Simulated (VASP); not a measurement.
# C (Fd-3m) in VASP: further runs

The runs below take C through single point, with PBE.

Everything below comes from runs of VASP 6.6.1. Logs are shortened: lines on timing, memory, paths and dates and some standing lists are left out, and cuts for length are marked.

## (1) The cell of the first run

Symmetry: Fd-3m, No. 227, cubic system. The conventional cell has a = 3.577 Å, b = 3.577 Å, c = 3.577 Å, α = 90.00°, β = 90.00°, γ = 90.00°. Within 2.1 Å of C (site symmetry -43m) lie 4 C at 1.55 Å.

## (2) Single point, PBE

Contents of INCAR:

```
SYSTEM = C
ALGO     = Normal         ! electronic algorithm
EDIFF    = 1E-6           ! SCF threshold, eV
ENCUT    = 600            ! plane-wave cutoff, eV
GGA      = PE             ! functional
GGA_COMPAT= .False.      
ISIF     = 2              ! what is computed and relaxed
ISMEAR   = 0              ! smearing method
LASPH    = .True.         ! aspherical terms in the spheres
LCHARG   = .False.        ! write CHGCAR
LREAL    = .False.        ! projectors in reciprocal space
LWAVE    = .False.        ! write WAVECAR
NBANDS   = 11             ! bands
NELM     = 120            ! most SCF steps
PREC     = Accurate       ! precision mode
SIGMA    = 0.01           ! smearing width, eV
```

Contents of KPOINTS:

```
k-points
0
Gamma
  9 9 9
  0 0 0
```

Contents of POSCAR:

```
C
1.0
    0.0000000000      1.7885753740      1.7885753740
    1.7885753740      0.0000000000      1.7885753740
    1.7885753740      1.7885753740      0.0000000000
C
2
Direct
    0.5000000000      0.5000000000      0.5000000000
    0.7500000000      0.7500000000      0.7500000000
```

Potentials or basis: VASP PAW PBE potentials, release 64 (C).

On the command line:

```bash
cat potpaw_PBE.64/C/POTCAR > POTCAR
mpirun -np 1 vasp_std > vasp.out
```

OUTCAR:

```text
SYSTEM = C
   EDIFF = 1E-6
   ENCUT = 600
   GGA = PE
   ISIF = 2
   ISMEAR = 0
   LASPH = .True.
   LREAL = .False.
   NELM = 120
   PREC = Accurate

 ion  position               nearest neighbor table
   1  0.500  0.500  0.500-   2 1.55   2 1.55   2 1.55   2 1.55
   2  0.750  0.750  0.750-   1 1.55   1 1.55   1 1.55   1 1.55

  LATTYP: Found a face centered cubic cell.
 ALAT       =     3.5771507480

  Lattice vectors:

 A1 = (   0.0000000000,   1.7885753740,   1.7885753740)
 A2 = (   1.7885753740,   0.0000000000,   1.7885753740)
 A3 = (   1.7885753740,   1.7885753740,   0.0000000000)

Analysis of symmetry for initial positions (statically):
=====================================================================
 Subroutine PRICEL returns:
 Original cell was already a primitive cell.

 Routine SETGRP: Setting up the symmetry group for a
 face centered cubic supercell.

 Subroutine GETGRP returns: Found 48 space group operations
 (whereof 24 operations were pure point group operations)
 out of a pool of 48 trial point group operations.

The static configuration has the point symmetry T_d .
 The point group associated with its full space group is O_h .

Analysis of symmetry for dynamics (positions and initial velocities):
=====================================================================
 Subroutine PRICEL returns:
 Original cell was already a primitive cell.

 Routine SETGRP: Setting up the symmetry group for a
 face centered cubic supercell.

 Subroutine GETGRP returns: Found 48 space group operations
 (whereof 24 operations were pure point group operations)
 out of a pool of 48 trial point group operations.

The dynamic configuration has the point symmetry T_d .
 The point group associated with its full space group is O_h .

 Subroutine INISYM returns: Found 48 space group operations
 (whereof 24 operations are pure point group operations),
 and found     1 'primitive' translations

----------------------------------------------------------------------------------------

                                     Primitive cell

  volume of cell :      11.4433

  direct lattice vectors                    reciprocal lattice vectors
     0.000000000  1.788575374  1.788575374    -0.279552099  0.279552099  0.279552099
     1.788575374  0.000000000  1.788575374     0.279552099 -0.279552099  0.279552099
     1.788575374  1.788575374  0.000000000     0.279552099  0.279552099 -0.279552099

  length of vectors
     2.529427551  2.529427551  2.529427551     0.484198439  0.484198439  0.484198439

  position of ions in fractional coordinates (direct lattice)
     0.500000000  0.500000000  0.500000000
     0.750000000  0.750000000  0.750000000

  ion indices of the primitive-cell ions
   primitive index   ion index
                 1           1
                 2           2

----------------------------------------------------------------------------------------

 KPOINTS: k-points

Automatic generation of k-mesh.
 Grid dimensions read from file:
 generate k-points for:    9    9    9

 Generating k-lattice:

  Cartesian coordinates                     Fractional coordinates (reciprocal lattice)
    -0.031061344  0.031061344  0.031061344     0.111111111  0.000000000  0.000000000
     0.031061344 -0.031061344  0.031061344     0.000000000  0.111111111  0.000000000
     0.031061344  0.031061344 -0.031061344     0.000000000  0.000000000  0.111111111

  Length of vectors
     0.053799827  0.053799827  0.053799827

  Shift w.r.t. Gamma in fractional coordinates (k-lattice)
     0.000000000  0.000000000  0.000000000

 Subroutine IBZKPT returns following result:
 ===========================================

 Found     35 irreducible k-points:

 Following reciprocal coordinates:
            Coordinates               Weight
  0.000000  0.000000  0.000000      1.000000
  0.111111  0.000000  0.000000      8.000000
  0.222222  0.000000  0.000000      8.000000
  0.333333  0.000000  0.000000      8.000000
  0.444444  0.000000  0.000000      8.000000
  0.111111  0.111111  0.000000      6.000000
[... 16 lines left out ...]
 -0.333333  0.333333  0.000000     12.000000
  0.444444  0.444444  0.000000      6.000000
 [... further k-points ...]
   k-points           NKPTS =     35   k-points in BZ     NKDIM =     35   number of bands    NBANDS=     11
   number of dos      NEDOS =    301   number of ions     NIONS =      2
   total plane-waves  NPLWV =   8000
   dimension x,y,z NGX =    20 NGY =   20 NGZ =   20
   dimension x,y,z NGXF=    40 NGYF=   40 NGZF=   40
   ions per type =               2
   NGX,Y,Z   is equivalent  to a cutoff of  13.14, 13.14, 13.14 a.u.
   NGXF,Y,Z  is equivalent  to a cutoff of  26.29, 26.29, 26.29 a.u.
 SYSTEM =  C
   PREC   = accura    normal or accurate (medium, high low for compatibility)
   ISTART =      0    job   : 0-new  1-cont  2-samecut
   ICHARG =      2    charge: 1-file 2-atom 10-const
   ISPIN  =      1    spin polarized calculation?
   LNONCOLLINEAR =      F non collinear calculations
   LSORBIT =      F    spin-orbit coupling
   LASPH  =      T    aspherical Exc in radial PAW
   ENCUT  =  600.0 eV  44.10 Ry    6.64 a.u.   5.05  5.05  5.05*2*pi/ulx,y,z
   NELM   =    120;   NELMIN=  2; NELMDL= -5     # of ELM steps
   EDIFF  = 0.1E-05   stopping-criterion for ELM
   LREAL  =      F    real-space projection
   EDIFFG = 0.1E-04   stopping-criterion for IOM
   NSW    =      0    number of steps for IOM
   IBRION =     -1    ionic relax: 0-MD 1-quasi-New 2-CG
   NFREE  =      0    steps in history (QN), initial steepest desc. (CG)
   ISIF   =      2    stress and relaxation
   ISYM   =      2    0-nonsym 1-usesym 2-fastsym
   POTIM  = 0.5000    time-step for ionic-motion
   TEBEG  =    0.0;   TEEND  =   0.0 temperature during run
   PSTRESS=    0.0 pullay stress
   NELECT =       8.0000    total number of electrons
   NUPDOWN=      -1.0000    fix difference up-down
   EMIN   =  10.00;   EMAX   =-10.00  energy-range for DOS
   EFERMI =   0.00;   METHOD = LEGACY
   ISMEAR =     0;   SIGMA  =   0.01  broadening in eV -4-tet -1-fermi 0-gaus
   EFERMI_NEDOS =   21; number of points for ismear=-14 and -15
   IALGO  =     38    algorithm
   IMIX   =      4    mixing-type and parameters
     AMIX     =   0.40;   BMIX     =  1.00
     AMIX_MAG =   1.60;   BMIX_MAG =  1.00
  volume/ion in A,a.u.               =       5.72        38.61
  Fermi-wavevector in a.u.,A,eV,Ry     =   1.452962  2.745700 28.723239  2.111098
  Thomas-Fermi vector in A             =   2.570283
   LORBIT       =      0    0 simple, 1 ext, 2 COOP (PROOUT), +10 PAW based schemes
   GGA     = PE    functional components
   LHFCALC =     F    Hartree Fock is set to
   AEXX    =    0.0000 exact exchange contribution
   IVDW    =     0    specifies the selected vdW correction
   LEPSILON=     F    determine dielectric tensor
   LRPA    =     F    only Hartree local field effects (RPA)
 non-spin polarized calculation
 Gauss-broadening in eV      SIGMA  =   0.01
  energy-cutoff  :      600.00
  volume of cell :       11.44
 maximum number of plane-waves:       389
   NGX = 11   NGY = 11   NGZ = 11

 number of electron       7.9999999 magnetization

 Free energy of the ion-electron system (eV)
  ---------------------------------------------------
  ext. energy  EPLUGINS =         0.00000000
  ---------------------------------------------------
  free energy    TOTEN  =       -18.19014029 eV

  energy without entropy =      -18.19014029  energy(sigma->0) =      -18.19014029

 E-fermi :   9.7031     XC(G=0): -13.2068

 val. band max:        9.6021573266   @ k =   0.0000   0.0000   0.0000
 cond. band min:      13.7361741015   @ k =   0.3333   0.3333   0.0000
 fundamental gap:      4.1340167749
 Fermi energy:         9.7030971641

 k-point     1 :       0.0000    0.0000    0.0000
  band No.  band energies     occupation
      1     -11.7571      2.00000
      2       9.6022      2.00000
      3       9.6022      2.00000
      4       9.6022      2.00000
      5      15.1686      0.00000
      6      15.1686      0.00000
      7      15.1686      0.00000
      8      22.7335      0.00000
      9      28.7859      0.00000
     10      36.0425      0.00000
     11      36.0425      0.00000

 k-point     2 :       0.1111    0.0000    0.0000
  band No.  band energies     occupation
      1     -11.4174      2.00000
      2       7.6201      2.00000
      3       9.0720      2.00000
      4       9.0720      2.00000
      5      15.8660      0.00000
      6      15.8660      0.00000
      7      16.2486      0.00000
      8      23.0368      0.00000
      9      29.3188      0.00000
     10      33.2903      0.00000
     11      33.2903      0.00000

 k-point     3 :       0.2222    0.0000    0.0000
  band No.  band energies     occupation
      1     -10.4070      2.00000
      2       3.9976      2.00000
      3       8.0998      2.00000
      4       8.0998      2.00000
      5      17.0989      0.00000
      6      17.0989      0.00000
      7      17.4661      0.00000
      8      23.8539      0.00000
      9      30.1022      0.00000
     10      31.9277      0.00000
     11      31.9277      0.00000
[... 267 lines left out ...]
 k-point    23 :      -0.3333    0.3333    0.0000
  band No.  band energies     occupation
      1      -4.3894      2.00000
      2      -1.2806      2.00000
      3       0.3066      2.00000
      4       4.9568      2.00000
      5      15.9252      0.00000
      6      22.4309      0.00000
      7      23.0346      0.00000
      8      24.4586      0.00000
      9      26.4618      0.00000
     10      33.2363      0.00000
     11      34.2527      0.00000

 k-point    24 :       0.4444    0.4444    0.0000
  band No.  band energies     occupation
      1      -4.8072      2.00000
      2      -1.2870      2.00000
      3       3.4674      2.00000
      4       3.4674      2.00000
      5      13.9231      0.00000
      6      15.0285      0.00000
      7      25.9087      0.00000
      8      25.9087      0.00000
      9      32.1658      0.00000
     10      32.9518      0.00000
     11      42.2379      0.00000

 [... further k-points ...]

------------------------ aborting loop because EDIFF is reached ----------------------------------------

  FORCE on cell =-STRESS in cart. coord.  units (eV):
  Direction    XX          YY          ZZ          XY          YZ          ZX
  --------------------------------------------------------------------------------------
  -------------------------------------------------------------------------------------
  Total       -0.1445437     -0.1445437     -0.1445437      0.0000000      0.0000000      0.0000000
  in kB      -20.2375601    -20.2375601    -20.2375601      0.0000000      0.0000000      0.0000000
  external PRESSURE =     -20.2375601 kB  Pullay stress =       0.0000000 kB

 VOLUME and BASIS-vectors are now :
 -----------------------------------------------------------------------------
  energy-cutoff  :      600.00
  volume of cell :       11.44
      direct lattice vectors                 reciprocal lattice vectors
     0.000000000  1.788575374  1.788575374    -0.279552099  0.279552099  0.279552099
     1.788575374  0.000000000  1.788575374     0.279552099 -0.279552099  0.279552099
     1.788575374  1.788575374  0.000000000     0.279552099  0.279552099 -0.279552099

 POSITION                                       TOTAL-FORCE (eV/Angst)
 -----------------------------------------------------------------------------------
      1.78858      1.78858      1.78858         0.000000      0.000000      0.000000
      2.68286      2.68286      2.68286        -0.000000     -0.000000     -0.000000
 -----------------------------------------------------------------------------------
    total drift:                                0.000000     -0.000000      0.000000

  FREE ENERGIE OF THE ION-ELECTRON SYSTEM (eV)
  ---------------------------------------------------
  free  energy   TOTEN  =       -18.1901402933 eV

  energy  without entropy=      -18.1901402933  energy(sigma->0) =      -18.19014029
```

It took 5.2 s on 1 thread of AMD EPYC 7R43 (Zen 3), shared host; peak memory 0.08 GiB.

What came out:

* Free energy: -18.1901 eV
* Pressure: -2.0 GPa
* Band gap on the k mesh: 4.13 eV (least direct gap 5.57 eV)

Caveat: an odd mesh through Γ misses points on the zone boundary, where band edges can lie.

## (3) Single point, PBE

This run uses another cell than the first one, of 5.70 Å³/atom.

Contents of INCAR:

```
SYSTEM = C
ALGO = Normal
EDIFF = 1E-6
ENCUT = 600
GGA = PE
GGA_COMPAT = .FALSE.
ISIF = 2
ISMEAR = 0
LASPH = .TRUE.
LCHARG = .FALSE.
LREAL = .FALSE.
LWAVE = .FALSE.
NBANDS = 11
NELM = 120
PREC = Accurate
SIGMA = 0.01
```

Contents of KPOINTS:

```
k-points
0
G
  9 9 9
  0 0 0
```

Contents of POSCAR:

```
C
1.0
    0.0000000000      1.7858138655      1.7858138655
    1.7858138655      0.0000000000      1.7858138655
    1.7858138655      1.7858138655      0.0000000000
C
2
Direct
    0.5000000000      0.5000000000      0.5000000000
    0.7500000000      0.7500000000      0.7500000000
```

Potentials or basis: VASP PAW PBE potentials, release 64 (C).

On the command line:

```bash
cat potpaw_PBE.64/C/POTCAR > POTCAR
mpirun -np 1 vasp_std > vasp.out
```

Wall time 4.2 s (1 thread of AMD EPYC 7R43 (Zen 3), shared host); peak memory 0.08 GiB.

The run converged. Its results:

```yaml
Free_energy: -18.1903 eV
Pressure: 0.0 GPa
Band_gap_on_the_k_mesh: 4.14 eV (least direct gap 5.58 eV)
```

Levels at points of the mesh, in eV from the valence-band top:
```tsv
k point	band 2	band 3	band 4	band 5	band 6	band 7
(0.00, 0.00, 0.00)	0.00	0.00	0.00	5.58	5.58	5.58
```

Caveat: an odd mesh through Γ misses points on the zone boundary, where band edges can lie.

## (4) Single point, PBE

This run uses another cell than the first one, of 5.67 Å³/atom.

Contents of INCAR:

```
PREC = Accurate
ENCUT = 600
EDIFF = 1E-6
ISMEAR = 0
SIGMA = 0.01
LREAL = False
LASPH = True
NELM = 120
ALGO = Normal
ISIF = 2
LWAVE = False
LCHARG = False
GGA = PE
NBANDS = 11
GGA_COMPAT = False
```

Contents of KPOINTS:

```
regular mesh
0
Gamma
  9 9 9
```

Contents of POSCAR:

```
C
1.0
    0.0000000000      1.7830962089      1.7830962089
    1.7830962089      0.0000000000      1.7830962089
    1.7830962089      1.7830962089      0.0000000000
C
2
Direct
    0.5000000000      0.5000000000      0.5000000000
    0.7500000000      0.7500000000      0.7500000000
```

On the command line:

```bash
cat potpaw_PBE.64/C/POTCAR > POTCAR
mpirun -np 1 vasp_std > vasp.out
```

It took 4.3 s on 1 thread of AMD EPYC 7R43 (Zen 3), shared host; peak memory 0.08 GiB.

It converged, with:

```
Free energy            : -18.1898 eV
Pressure               : 2.0 GPa
Band gap on the k mesh : 4.15 eV (least direct gap 5.59 eV)
```

Levels at points of the mesh, in eV from the valence-band top:
| k point | band 1 | band 2 | band 3 | band 4 | band 5 | band 6 | band 7 | band 8 |
| --- | --- | --- | --- | --- | --- | --- | --- | --- |
| (0.00, 0.00, 0.00) | -21.48 | 0.00 | 0.00 | 0.00 | 5.59 | 5.59 | 5.59 | 13.34 |

Caveat: an odd mesh through Γ misses points on the zone boundary, where band edges can lie.

## (5) Single point, PBE

This run uses another cell than the first one, of 5.63 Å³/atom.

Contents of INCAR:

```
SYSTEM = C
PREC = Accurate ; ENCUT = 600
EDIFF = 1E-6 ; ISMEAR = 0
SIGMA = 0.01 ; LREAL = .FALSE.
LASPH = .TRUE. ; NELM = 120
ALGO = Normal ; ISIF = 2
LWAVE = .FALSE. ; LCHARG = .FALSE.
GGA = PE ; NBANDS = 11
GGA_COMPAT = .FALSE.
```

Contents of KPOINTS:

```
Automatic mesh
0
G
  9 9 9
  0 0 0
```

Contents of POSCAR:

```
C
1.0
    0.0000000000      1.7790905592      1.7790905592
    1.7790905592      0.0000000000      1.7790905592
    1.7790905592      1.7790905592      0.0000000000
C
2
Direct
    0.5000000000      0.5000000000      0.5000000000
    0.7500000000      0.7500000000      0.7500000000
```

On the command line:

```bash
cat potpaw_PBE.64/C/POTCAR > POTCAR
mpirun -np 1 vasp_std > vasp.out
```

Wall time 4.3 s (1 thread of AMD EPYC 7R43 (Zen 3), shared host); peak memory 0.08 GiB.

It converged, with:

```yaml
Free_energy: -18.1877 eV
Pressure: 5.0 GPa
Band_gap_on_the_k_mesh: 4.17 eV (least direct gap 5.61 eV)
```

Levels at points of the mesh, in eV from the valence-band top:
```csv
k point,band 1,band 2,band 3,band 4,band 5,band 6,band 7,band 8,band 9
"(0.00, 0.00, 0.00)",-21.57,0.00,0.00,0.00,5.61,5.61,5.61,13.50,19.39
```

Caveat: the cell stands under pressure; an odd mesh through Γ misses points on the zone boundary, where band edges can lie.

## (6) Single point, PBE

This run uses another cell than the first one, of 5.57 Å³/atom.

INCAR is that of step 5.

KPOINTS is that of step 5.

Contents of POSCAR:

```
C
1.0
    0.0000000000      1.7726784427      1.7726784427
    1.7726784427      0.0000000000      1.7726784427
    1.7726784427      1.7726784427      0.0000000000
C
2
Direct
    0.5000000000      0.5000000000      0.5000000000
    0.7500000000      0.7500000000      0.7500000000
```

Potentials or basis: VASP PAW PBE potentials, release 64 (C).

On the command line:

```bash
cat potpaw_PBE.64/C/POTCAR > POTCAR
mpirun -np 1 vasp_std > vasp.out
```

It took 4.1 s on 1 thread of AMD EPYC 7R43 (Zen 3), shared host; peak memory 0.08 GiB.

Results (log left out):

| Item | Value |
| --- | --- |
| Free energy | -18.1815 eV |
| Pressure | 10.0 GPa |
| Band gap on the k mesh | 4.19 eV (least direct gap 5.64 eV) |

Levels at points of the mesh, in eV from the valence-band top:
| k point | band 2 | band 3 | band 4 | band 5 | band 6 | band 7 |
| --- | --- | --- | --- | --- | --- | --- |
| (0.00, 0.00, 0.00) | 0.00 | 0.00 | 0.00 | 5.64 | 5.64 | 5.64 |

Caveat: the cell stands under pressure; an odd mesh through Γ misses points on the zone boundary, where band edges can lie.

## (7) Overview

| cell | gap on the mesh (eV) | pressure (GPa) |
| --- | --- | --- |
| a = 2.529 Å, angles 60.0°, 2 atoms | 4.13 | -2.0 |
| a = 2.526 Å, angles 60.0°, 2 atoms | 4.14 | 0.0 |
| a = 2.522 Å, angles 60.0°, 2 atoms | 4.15 | 2.0 |
| a = 2.516 Å, angles 60.0°, 2 atoms | 4.17 | 5.0 |
| a = 2.507 Å, angles 60.0°, 2 atoms | 4.19 | 10.0 |

Alike in all rows: task single point; level PBE; potentials or basis VASP PAW PBE potentials, release 64 (C); no spin polarisation; k mesh 9 × 9 × 9; cutoff (eV) 600; smearing gaussian 0.01 eV.

Caveats: an odd mesh through Γ misses points on the zone boundary, where band edges can lie; the cell stands under pressure (at least some runs).

Absolute energies hang on the potentials; compare differences alone.
